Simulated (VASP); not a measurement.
Wanted: the native input for a VASP 6.6.1 run.

```
Task                   : single point
Functional             : PBE
Potentials or basis    : VASP PAW PBE potentials, release 64 (Ga_d, Sb)
Cutoff                 : 520 eV
k mesh                 : 4 × 4 × 4
Occupations            : methfessel-paxton, width 0.02 eV
Spin                   : no spin polarisation
Dipole correction      : no
Further INCAR settings : ALGO = Normal; EDIFF = 1e-06; NBANDS = 16
```

The structure of GaSb lies in POSCAR:

```
GaSb
1.0
    0.0000000000      3.0590000000      3.0590000000
    3.0590000000      0.0000000000      3.0590000000
    3.0590000000      3.0590000000      0.0000000000
Ga Sb
1 1
Direct
    0.0005400000      0.0033200000      0.0072200000
    0.2598200000      0.2311600000      0.2470000000
```

The input as run:

INCAR

```
PREC = Accurate ; ENCUT = 520
EDIFF = 1E-6 ; ISMEAR = 1
SIGMA = 0.02 ; LREAL = F
LASPH = T ; NELM = 80
ALGO = Normal ; ISIF = 2
LWAVE = F ; LCHARG = T
GGA = PE ; LELF = T
LVHAR = T ; NBANDS = 16
```

KPOINTS

```
regular mesh
0
Gamma
  4 4 4
```

Potentials or basis: VASP PAW PBE potentials, release 64 (Ga_d, Sb).

Launch:

```sh
$ cat potpaw_PBE.64/Ga_d/POTCAR potpaw_PBE.64/Sb/POTCAR > POTCAR
$ mpirun -np 1 vasp_std > vasp.out
```

It gave:

| Item | Value |
| --- | --- |
| Pressure | 3.4 GPa |
| Largest force | 0.834 eV/Å |
| Band gap on the k mesh | 0.17 eV, indirect (least direct gap 0.23 eV) |

Caveat: the k points lie up to 0.44 Å⁻¹ apart; spin-orbit coupling is left out, which moves the levels of the heavy elements.

Run time: 40 s on 1 thread of Intel Xeon 8259CL, on a shared host, peak memory 0.19 GiB.
